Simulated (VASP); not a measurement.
# Zn16Se15 (a cell with a defect) in VASP: notebook

Runs on Zn16Se15 (a cell with a defect). Level: PBE. Tasks: single point.

Everything below comes from runs of VASP 6.6.1. Logs are shortened: lines on timing, memory, paths and dates and some standing lists are left out, and cuts for length are marked.

**1. The cell of the first run**

The cell holds a defect, 31 atoms: a = 9.812 Å, b = 9.812 Å, c = 9.812 Å, α = 109.47°, β = 109.47°, γ = 109.47°.

**2. Single point, PBE**

Contents of INCAR:

```
SYSTEM = Zn16Se15
PREC     = Accurate       ! precision mode
ENCUT    = 400            ! plane-wave cutoff, eV
EDIFF    = 1E-6           ! SCF threshold, eV
ISMEAR   = -1             ! smearing method
SIGMA    = 0.01           ! smearing width, eV
LREAL    = Auto         
LASPH    = .True.         ! aspherical terms in the spheres
NELM     = 120            ! most SCF steps
ALGO     = Normal         ! electronic algorithm
ISIF     = 2              ! what is computed and relaxed
LWAVE    = .False.        ! write WAVECAR
LCHARG   = .True.         ! write CHGCAR
GGA      = PE             ! functional
LELF     = .True.         ! ELF
LVHAR    = .True.       
NELECT   = 280.0        
NBANDS   = 162            ! bands
GGA_COMPAT= .False.
```

Contents of KPOINTS:

```
Automatic mesh
0
Gamma
  1 1 1
  0 0 0
```

Contents of POSCAR:

```
Zn16Se15
1.0
   -5.6648850000      5.6648850000     -5.6648850000
    5.6648850000      5.6648850000      5.6648850000
    5.6648850000     -5.6648850000     -5.6648850000
Zn Se
16 15
Direct
    0.0163182483     -0.0067867221     -0.0426825964
    0.0003225132      0.2575506828      0.7716996903
   -0.0010046100      0.5198963439      0.5072046476
    0.0111869879      0.6991738579      0.2386382954
    0.2606290331      0.0122339641      0.7379845310
    0.2951506518      0.3182129911      0.5652779359
    0.2609658448      0.4926204151      0.2615467922
    0.2532705430      0.7384468528     -0.0144848483
    0.4888799155     -0.0054668365      0.4904571761
    0.4859216030      0.2410445225      0.2467431378
    0.5077750034      0.5104429304      0.0215156177
    0.5098402704      0.7715664131      0.7620861677
    0.7093870396      0.0171841088      0.2666995005
    0.7514470285      0.2472710390      0.0055870508
    0.7714589970      0.5235724114      0.7730585881
    0.7532134368      0.7554931830      0.4996794286
    0.3763172598      0.1600928351      0.4111461221
    0.0045566680      0.2436454579      0.0192626152
   -0.0072218589      0.4942960007      0.7446594238
    0.0040075836      0.7670018897      0.4918189866
    0.2601367018     -0.0126442990     -0.0227219087
    0.2531536827      0.2677427697      0.7715500844
    0.2536318919      0.5250793264      0.5171297387
    0.2583072737      0.7294652936      0.2342149929
    0.5098304732      0.0120292821      0.7489706322
    0.5098188224      0.5003594954      0.2637880557
    0.5196214928      0.7601923958      0.0107261666
    0.7529027509      0.0101635779      0.5159831135
    0.7496029487      0.2660564160      0.2603164054
    0.7444356770      0.4933615599     -0.0038673336
    0.7493620788      0.7506727851      0.7486051350
```

Potentials or basis: VASP PAW PBE potentials, release 64 (Zn, Se).

Launch:

```
cat potpaw_PBE.64/Zn/POTCAR potpaw_PBE.64/Se/POTCAR > POTCAR
mpirun -np 1 vasp_gam > vasp.out
```

OUTCAR:

```text
SYSTEM = Zn16Se15
   PREC = Accurate
   ENCUT = 400
   EDIFF = 1E-6
   ISMEAR = -1
   LREAL = Auto
   LASPH = .True.
   NELM = 120
   ISIF = 2
   GGA = PE
   NELECT = 280.0

 ion  position               nearest neighbor table
   1  0.016  0.993  0.957-  21 2.36  18 2.38  31 2.40
   2  0.000  0.258  0.772-  19 2.45  22 2.45  28 2.46  18 2.47
   3  0.999  0.520  0.507-  19 2.44  23 2.45  29 2.45  20 2.46
   4  0.011  0.699  0.239-  24 2.36  20 2.38  30 2.39
   5  0.261  0.012  0.738-  25 2.41  21 2.44  22 2.45  20 2.45
   6  0.295  0.318  0.565-  17 2.32  23 2.36  22 2.37
   7  0.261  0.493  0.262-  26 2.41  24 2.43  18 2.45  23 2.45
   8  0.253  0.738  0.986-  19 2.44  21 2.45  24 2.46  27 2.47
   9  0.489  0.995  0.490-  25 2.42  17 2.44  28 2.46  24 2.48
  10  0.486  0.241  0.247-  17 2.41  26 2.42  29 2.47  21 2.48
  11  0.508  0.510  0.022-  26 2.41  22 2.45  27 2.45  30 2.47
  12  0.510  0.772  0.762-  25 2.41  23 2.45  27 2.45  31 2.47
  13  0.709  0.017  0.267-  29 2.37  28 2.37  27 2.38
  14  0.751  0.247  0.006-  25 2.41  29 2.45  18 2.45  30 2.47
  15  0.771  0.524  0.773-  19 2.38  31 2.39  30 2.39
  16  0.753  0.755  0.500-  26 2.41  28 2.45  20 2.45  31 2.47
  17  0.376  0.160  0.411-   6 2.32  10 2.41   9 2.44
  18  0.005  0.244  0.019-   1 2.38   7 2.45  14 2.45   2 2.47
  19  0.993  0.494  0.745-  15 2.38   3 2.44   8 2.44   2 2.45
  20  0.004  0.767  0.492-   4 2.38   5 2.45  16 2.45   3 2.46
  21  0.260  0.987  0.977-   1 2.36   5 2.44   8 2.45  10 2.48
  22  0.253  0.268  0.772-   6 2.37  11 2.45   5 2.45   2 2.45
  23  0.254  0.525  0.517-   6 2.36  12 2.45   7 2.45   3 2.45
  24  0.258  0.729  0.234-   4 2.36   7 2.43   8 2.46   9 2.48
  25  0.510  0.012  0.749-  14 2.41  12 2.41   5 2.41   9 2.42
  26  0.510  0.500  0.264-  11 2.41  16 2.41   7 2.41  10 2.42
  27  0.520  0.760  0.011-  13 2.38  12 2.45  11 2.45   8 2.47
  28  0.753  0.010  0.516-  13 2.37  16 2.45   2 2.46   9 2.46
  29  0.750  0.266  0.260-  13 2.37  14 2.45   3 2.45  10 2.47
  30  0.744  0.493  0.996-   4 2.39  15 2.39  11 2.47  14 2.47
  31  0.749  0.751  0.749-  15 2.39   1 2.40  12 2.47  16 2.47

  LATTYP: Found a body centered cubic cell.
 ALAT       =    11.3297700000

  Lattice vectors:

 A1 = (  -5.6648850000,   5.6648850000,  -5.6648850000)
 A2 = (   5.6648850000,   5.6648850000,   5.6648850000)
 A3 = (   5.6648850000,  -5.6648850000,  -5.6648850000)

Analysis of symmetry for initial positions (statically):
=====================================================================
 Subroutine PRICEL returns:
 Original cell was already a primitive cell.

 Routine SETGRP: Setting up the symmetry group for a
 body centered cubic supercell.

 Subroutine GETGRP returns: Found  1 space group operations
 (whereof  1 operations were pure point group operations)
 out of a pool of 48 trial point group operations.

The static configuration has the point symmetry C_1 .

Analysis of symmetry for dynamics (positions and initial velocities):
=====================================================================
 Subroutine PRICEL returns:
 Original cell was already a primitive cell.

 Routine SETGRP: Setting up the symmetry group for a
 body centered cubic supercell.

 Subroutine GETGRP returns: Found  1 space group operations
 (whereof  1 operations were pure point group operations)
 out of a pool of 48 trial point group operations.

The dynamic configuration has the point symmetry C_1 .

 Subroutine INISYM returns: Found  1 space group operations
 (whereof  1 operations are pure point group operations),
 and found     1 'primitive' translations

----------------------------------------------------------------------------------------

                                     Primitive cell

  volume of cell :     727.1655

  direct lattice vectors                    reciprocal lattice vectors
    -5.664885000  5.664885000 -5.664885000     0.000000000  0.088263045 -0.088263045
     5.664885000  5.664885000  5.664885000     0.088263045  0.088263045  0.000000000
     5.664885000 -5.664885000 -5.664885000     0.088263045  0.000000000 -0.088263045

  length of vectors
     9.811868639  9.811868639  9.811868639     0.124822795  0.124822795  0.124822795

  position of ions in fractional coordinates (direct lattice)
     0.016318248  0.993213278  0.957317404
     0.000322513  0.257550683  0.771699690
     0.998995390  0.519896344  0.507204648
     0.011186988  0.699173858  0.238638295
     0.260629033  0.012233964  0.737984531
     0.295150652  0.318212991  0.565277936
[... 23 lines left out ...]
     0.744435677  0.493361560  0.996132666
     0.749362079  0.750672785  0.748605135

  ion indices of the primitive-cell ions
   primitive index   ion index
                 1           1
                 2           2
                 3           3
                 4           4
                 5           5
                 6           6
[... 23 lines left out ...]
                30          30
                31          31

----------------------------------------------------------------------------------------

 KPOINTS: Automatic mesh

Automatic generation of k-mesh.
 Grid dimensions read from file:
 generate k-points for:    1    1    1

 Generating k-lattice:

  Cartesian coordinates                     Fractional coordinates (reciprocal lattice)
     0.000000000  0.088263045 -0.088263045     1.000000000  0.000000000  0.000000000
     0.088263045  0.088263045  0.000000000     0.000000000  1.000000000  0.000000000
     0.088263045  0.000000000 -0.088263045     0.000000000  0.000000000  1.000000000

  Length of vectors
     0.124822795  0.124822795  0.124822795

  Shift w.r.t. Gamma in fractional coordinates (k-lattice)
     0.000000000  0.000000000  0.000000000

 Subroutine IBZKPT returns following result:
 ===========================================

 Found      1 irreducible k-points:

 Following reciprocal coordinates:
            Coordinates               Weight
  0.000000  0.000000  0.000000      1.000000
   k-points           NKPTS =      1   k-points in BZ     NKDIM =      1   number of bands    NBANDS=    162
   number of dos      NEDOS =    301   number of ions     NIONS =     31
   total plane-waves  NPLWV = 262144
   dimension x,y,z NGX =    64 NGY =   64 NGZ =   64
   dimension x,y,z NGXF=   128 NGYF=  128 NGZF=  128
   ions per type =              16  15
   NGX,Y,Z   is equivalent  to a cutoff of  10.84, 10.84, 10.84 a.u.
   NGXF,Y,Z  is equivalent  to a cutoff of  21.69, 21.69, 21.69 a.u.
 SYSTEM =  Zn16Se15
   PREC   = accura    normal or accurate (medium, high low for compatibility)
   ISTART =      0    job   : 0-new  1-cont  2-samecut
   ICHARG =      2    charge: 1-file 2-atom 10-const
   ISPIN  =      1    spin polarized calculation?
   LNONCOLLINEAR =      F non collinear calculations
   LSORBIT =      F    spin-orbit coupling
   LASPH  =      T    aspherical Exc in radial PAW
   ENCUT  =  400.0 eV  29.40 Ry    5.42 a.u.  16.00 16.00 16.00*2*pi/ulx,y,z
   NELM   =    120;   NELMIN=  2; NELMDL= -5     # of ELM steps
   EDIFF  = 0.1E-05   stopping-criterion for ELM
   LREAL  =      T    real-space projection
   EDIFFG = 0.1E-04   stopping-criterion for IOM
   NSW    =      0    number of steps for IOM
   IBRION =     -1    ionic relax: 0-MD 1-quasi-New 2-CG
   NFREE  =      0    steps in history (QN), initial steepest desc. (CG)
   ISIF   =      2    stress and relaxation
   ISYM   =      2    0-nonsym 1-usesym 2-fastsym
   POTIM  = 0.5000    time-step for ionic-motion
   TEBEG  =    0.0;   TEEND  =   0.0 temperature during run
   PSTRESS=    0.0 pullay stress
   NELECT =     280.0000    total number of electrons
   NUPDOWN=      -1.0000    fix difference up-down
   EMIN   =  10.00;   EMAX   =-10.00  energy-range for DOS
   EFERMI =   0.00;   METHOD = LEGACY
   ISMEAR =    -1;   SIGMA  =   0.01  broadening in eV -4-tet -1-fermi 0-gaus
   EFERMI_NEDOS =   21; number of points for ismear=-14 and -15
   IALGO  =     38    algorithm
   IMIX   =      4    mixing-type and parameters
     AMIX     =   0.40;   BMIX     =  1.00
     AMIX_MAG =   1.60;   BMIX_MAG =  1.00
  volume/ion in A,a.u.               =      23.46       158.30
  Fermi-wavevector in a.u.,A,eV,Ry     =   1.191013  2.250688 19.300019  1.418511
  Thomas-Fermi vector in A             =   2.327084
   LORBIT       =      0    0 simple, 1 ext, 2 COOP (PROOUT), +10 PAW based schemes
   GGA     = PE    functional components
   LHFCALC =     F    Hartree Fock is set to
   AEXX    =    0.0000 exact exchange contribution
   IVDW    =     0    specifies the selected vdW correction
   LEPSILON=     F    determine dielectric tensor
   LRPA    =     F    only Hartree local field effects (RPA)
 non-spin polarized calculation
  energy-cutoff  :      400.00
  volume of cell :      727.17
 maximum number of plane-waves:      6558
 NGX is ok and might be reduce to    64
   NGX = 31   NGY = 31   NGZ = 31

 number of electron     279.9999960 magnetization

 Free energy of the ion-electron system (eV)
  ---------------------------------------------------
  ext. energy  EPLUGINS =         0.00000000
  ---------------------------------------------------
  free energy    TOTEN  =       -91.89048661 eV

  energy without entropy =      -91.89048661  energy(sigma->0) =      -91.89048661

 E-fermi :   1.6248     XC(G=0):  -9.0236

 val. band max:        1.3668706130   @ k =   0.0000   0.0000   0.0000
 cond. band min:       2.4841309527   @ k =   0.0000   0.0000   0.0000
 fundamental gap:      1.1172603398
 Fermi energy:         1.6248164664

 k-point     1 :       0.0000    0.0000    0.0000
  band No.  band energies     occupation
      1     -11.9023      2.00000
      2     -11.2859      2.00000
      3     -11.2759      2.00000
      4     -11.1987      2.00000
      5     -11.1933      2.00000
      6     -11.1862      2.00000
[... 144 lines left out ...]
    151       5.1800      0.00000
    152       5.2179      0.00000
 [bands above 152 left out]

------------------------ aborting loop because EDIFF is reached ----------------------------------------

  FORCE on cell =-STRESS in cart. coord.  units (eV):
  Direction    XX          YY          ZZ          XY          YZ          ZX
  --------------------------------------------------------------------------------------
  -------------------------------------------------------------------------------------
  Total        4.9579411      0.4912303      0.2543442      0.4101228      0.7907362     -0.1580457
  in kB       10.9239238      1.0823370      0.5604012      0.9036312      1.7422437     -0.3482250
  external PRESSURE =       4.1888873 kB  Pullay stress =       0.0000000 kB

 VOLUME and BASIS-vectors are now :
 -----------------------------------------------------------------------------
  energy-cutoff  :      400.00
  volume of cell :      727.17
      direct lattice vectors                 reciprocal lattice vectors
    -5.664885000  5.664885000 -5.664885000     0.000000000  0.088263045 -0.088263045
     5.664885000  5.664885000  5.664885000     0.088263045  0.088263045  0.000000000
     5.664885000 -5.664885000 -5.664885000     0.088263045  0.000000000 -0.088263045

 POSITION                                       TOTAL-FORCE (eV/Angst)
 -----------------------------------------------------------------------------------
     10.95709      0.29579      0.11090        -0.056757      0.016559      0.091555
      5.82876     -2.91077     -2.91442        -0.003678      0.003901      0.011879
      0.15922      5.73109     -5.58730        -0.002391     -0.000592     -0.009981
      5.24923      2.67225      2.54551        -0.010968     -0.028423      0.001906
      2.77347     -2.63486     -5.58773        -0.003476     -0.015841     -0.009288
      3.33288      0.27240     -3.07159         0.015197      0.041601     -0.059478
[... 23 lines left out ...]
      4.22067      1.36900     -7.06528        -0.020631     -0.025466      0.029555
      4.24819      4.25676     -4.23334        -0.046980     -0.055913      0.046421
 -----------------------------------------------------------------------------------
    total drift:                               -0.013878     -0.015874      0.003908

  FREE ENERGIE OF THE ION-ELECTRON SYSTEM (eV)
  ---------------------------------------------------
  free  energy   TOTEN  =       -91.8904866130 eV

  energy  without entropy=      -91.8904866130  energy(sigma->0) =      -91.89048661
```

Wall time 2.8 min (1 thread of Intel Xeon 8481C, shared host); peak memory 0.54 GiB.

Results:

```yaml
Free_energy: -91.8905 eV
Largest_force: 0.186 eV/Å
```

Forces in eV/Å, atoms in the order of the input:
```
Zn  -0.057  0.017  0.092
Zn  -0.004  0.004  0.012
Zn  -0.002 -0.001 -0.010
Zn  -0.011 -0.028  0.002
Zn  -0.003 -0.016 -0.009
Zn   0.015  0.042 -0.059
Zn  -0.002  0.005  0.005
Zn   0.020 -0.019 -0.003
Zn   0.059  0.028  0.033
Zn   0.020  0.029 -0.018
Zn  -0.005  0.008  0.012
Zn  -0.002 -0.016 -0.001
Zn  -0.003 -0.002 -0.005
Zn   0.001 -0.012  0.000
Zn  -0.049 -0.043  0.036
Zn  -0.001  0.011  0.015
Se   0.016  0.111 -0.149
Se   0.016  0.003 -0.006
Se  -0.005 -0.007  0.009
Se   0.022  0.006 -0.004
Se   0.031 -0.008 -0.028
Se   0.006 -0.031 -0.005
Se  -0.010 -0.008  0.008
Se   0.025 -0.001 -0.004
Se   0.001 -0.018 -0.008
Se  -0.006  0.008  0.022
Se  -0.006  0.000  0.007
Se   0.015 -0.012 -0.009
Se  -0.012  0.033 -0.009
Se  -0.021 -0.025  0.030
Se  -0.047 -0.056  0.046
```

Levels at points of the mesh, in eV from the Fermi level:
| k point | band 136 | band 137 | band 138 | band 139 | band 140 | band 141 | band 142 | band 143 | band 144 | band 145 |
| --- | --- | --- | --- | --- | --- | --- | --- | --- | --- | --- |
| (0.00, 0.00, 0.00) | -0.98 | -0.85 | -0.48 | -0.40 | -0.26 | 0.86 | 2.10 | 2.73 | 2.95 | 2.99 |

Caveat: the k points lie up to 0.78 Å⁻¹ apart; the cell carries a net charge on a neutralising background, which shifts energy and pressure; the cell is charged against a uniform background, so pressure and absolute levels hang on convention.

**3. Single point, PBE**

Contents of INCAR:

```
PREC = Accurate ; ENCUT = 400
EDIFF = 1E-6 ; ISMEAR = -1
SIGMA = 0.01 ; LREAL = Auto
LASPH = T ; NELM = 120
ALGO = Normal ; ISIF = 2
LWAVE = F ; LCHARG = F
GGA = PE ; NBANDS = 162
NELECT = 280.0 ; GGA_COMPAT = F
```

Contents of KPOINTS:

```
regular mesh
0
Gamma
  1 1 1
```

Contents of POSCAR:

```
Zn16Se15
1.0
   -5.6648850000      5.6648850000     -5.6648850000
    5.6648850000      5.6648850000      5.6648850000
    5.6648850000     -5.6648850000     -5.6648850000
Zn Se
16 15
Direct
    0.0498139856      0.0155496537      0.0280458474
   -0.0008211111      0.2540768259      0.7737416558
   -0.0087401598      0.5141954338      0.5012119399
    0.0179180160      0.7181686830      0.2416807226
    0.2529915435      0.0111431212      0.7222516432
    0.2529046044      0.2959984183      0.5336612305
    0.2529715961      0.4854497488      0.2582995065
    0.2530490028      0.7353910980     -0.0286756924
    0.4876267568     -0.0468303417      0.4764312073
    0.4566348655      0.2189553716      0.2311813920
    0.5066573284      0.5077537320      0.0274167966
    0.5149250161      0.7760011898      0.7630095757
    0.7069151448      0.0135015097      0.2583170709
    0.7509219516      0.2501612125      0.0060848543
    0.7993172853      0.5598891240      0.8045902079
    0.7550146208      0.7523442223      0.5082478285
    0.2528825387      0.0921554453      0.3242271467
   -0.0008907507      0.2398663874      0.0171538345
   -0.0131991205      0.4888706479      0.7406954422
   -0.0015877639      0.7614910100      0.4861776541
    0.2531076094     -0.0231889085     -0.0451091240
    0.2529031039      0.2715952751      0.7683130372
    0.2530841315      0.5325226373      0.5198797504
    0.2528234024      0.7195063977      0.2197259962
    0.5075182462      0.0159838196      0.7406199773
    0.5068949326      0.4938275887      0.2710641081
    0.5192777965      0.7550381870      0.0069132030
    0.7582719685      0.0055912874      0.5090587894
    0.7354121928      0.2610998282      0.2561247051
    0.7474643351      0.5000624020      0.0035000711
    0.7709406281      0.7790319662      0.7739882628
```

Potentials or basis: VASP PAW PBE potentials, release 64 (Zn, Se).

Launch:

```
cat potpaw_PBE.64/Zn/POTCAR potpaw_PBE.64/Se/POTCAR > POTCAR
mpirun -np 1 vasp_gam > vasp.out
```

Wall time 3.6 min (1 thread of Intel Xeon 8481C, shared host); peak memory 0.53 GiB.

It converged, with:

```yaml
Free_energy: -91.5187 eV
Largest_force: 0.040 eV/Å
```

Forces on the atoms (eV/Å):
```
Zn   0.009 -0.009  0.002
Zn   0.003 -0.001  0.003
Zn  -0.001  0.004  0.001
Zn   0.006  0.006  0.012
Zn  -0.008  0.004  0.003
Zn   0.007 -0.004 -0.003
Zn   0.000 -0.004  0.000
Zn   0.001  0.000  0.006
Zn   0.006  0.011  0.004
Zn   0.009 -0.008 -0.008
Zn   0.003  0.002 -0.004
Zn   0.000  0.000 -0.001
Zn  -0.006  0.009 -0.003
Zn   0.004 -0.006 -0.003
Zn  -0.008 -0.005  0.010
Zn   0.001 -0.003 -0.005
Se  -0.037 -0.002 -0.014
Se   0.005 -0.002  0.001
Se  -0.005 -0.001 -0.001
Se   0.006 -0.008  0.005
Se  -0.007  0.011  0.005
Se   0.000 -0.002 -0.002
Se   0.005  0.005  0.004
Se  -0.007  0.005  0.006
Se   0.007  0.001 -0.010
Se   0.000  0.005 -0.003
Se   0.000  0.002 -0.005
Se  -0.002  0.003 -0.017
Se   0.001 -0.001  0.009
Se   0.002 -0.014  0.000
Se   0.007  0.002  0.009
```

Levels at points of the mesh, in eV from the Fermi level:
| k point | band 137 | band 138 | band 139 | band 140 | band 141 | band 142 | band 143 | band 144 |
| --- | --- | --- | --- | --- | --- | --- | --- | --- |
| (0.00, 0.00, 0.00) | -0.95 | -0.44 | -0.30 | -0.25 | 0.74 | 2.44 | 2.61 | 2.78 |

Caveat: the k points lie up to 0.78 Å⁻¹ apart; the cell carries a net charge on a neutralising background, which shifts energy and pressure; the cell is charged against a uniform background, so pressure and absolute levels hang on convention.
